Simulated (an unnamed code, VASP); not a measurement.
## One calculation of Co, two programs

The input INCAR:

```
PREC     = Accurate       # precision mode
ENCUT    = 520            # plane-wave cutoff, eV
EDIFF    = 1E-7           # SCF threshold, eV
ISMEAR   = -1             # smearing method
SIGMA    = 0.1            # smearing width, eV
LREAL    = False          # projectors in reciprocal space
LASPH    = True           # aspherical terms in the spheres
NELM     = 150            # most SCF steps
ALGO     = Normal         # electronic algorithm
ISIF     = 2              # what is computed and relaxed
LWAVE    = False          # write WAVECAR
LCHARG   = True           # write CHGCAR
ISPIN    = 2              # spin polarisation
MAGMOM   = 2.5 2.5 2.5 2.5 2.5 2.5 # initial moments
LORBIT   = 11             # projections on sites
LMAXMIX  = 4              # l up to which the mixer works
GGA      = PS             # functional
LELF     = True           # ELF
LVHAR    = True         
NBANDS   = 40             # bands
```

KPOINTS

```
regular mesh
0
Gamma
  6 6 6
```

File POSCAR:

```
Co
1.0
    0.0000000000      3.2173720000      3.2173720000
    3.2173720000      0.0000000000      3.2173720000
    3.2173720000      3.2173720000      0.0000000000
Co
6
Direct
    0.2500000000      0.2500000000      0.2500000000
    0.0000000000      0.0000000000      0.0000000000
    0.6250000000      0.6250000000      0.1250000000
    0.6250000000      0.1250000000      0.6250000000
    0.1250000000      0.6250000000      0.6250000000
    0.6250000000      0.6250000000      0.6250000000
```

Input for the unnamed code:

```yaml
crystal:
  lattice:
    - [0.0, 3.217372, 3.217372]
    - [3.217372, 0.0, 3.217372]
    - [3.217372, 3.217372, 0.0]
  atoms:
    - { symbol: Co, position: [0.25, 0.25, 0.25], spin: 2.5 }
    - { symbol: Co, position: [0.0, 0.0, 0.0], spin: 2.5 }
    - { symbol: Co, position: [0.625, 0.625, 0.125], spin: 2.5 }
    - { symbol: Co, position: [0.625, 0.125, 0.625], spin: 2.5 }
    - { symbol: Co, position: [0.125, 0.625, 0.625], spin: 2.5 }
    - { symbol: Co, position: [0.625, 0.625, 0.625], spin: 2.5 }
basis:
  ecutwfc: 500.0
kpoints:
  mp_grid:
    grid: [6, 6, 6]
hamiltonian:
  xc: pbesol
magnetization:
  spin_polarized: true
scf:
  occupations:
    method: fermi_dirac
output:
  stress: true
```

Alike in both runs: task single point; functional PBEsol; k mesh 6 × 6 × 6; collinear spin.

|  | VASP | unnamed code |
| --- | --- | --- |
| version | VASP 6.6.1 | unnamed code |
| potentials or method | VASP PAW PBE potentials, release 64 (Co), cutoff 520 eV | plane waves, PAW |
| occupations | fermi-dirac, width 0.1 eV | fermi-dirac |
| valence electrons in the cell | 54 | 102 |

|  | VASP | unnamed code | unnamed code less VASP |
| --- | --- | --- | --- |
| pressure (GPa) | -3.7 | -2.7 | +0.98 |
| net moment per atom (μB) | 1.64 | 1.66 | +0.020 |
| size of the moment on the site where the two differ most (μB) | 1.61 | 1.69 | +0.075 |

VASP's potentials were made for PBE, not for PBEsol. Site moments also hang on the region over which each program counts them. VASP's potentials hold 54 valence electrons a cell and the unnamed code's 102, so a difference there can come from the potentials and not from the codes.
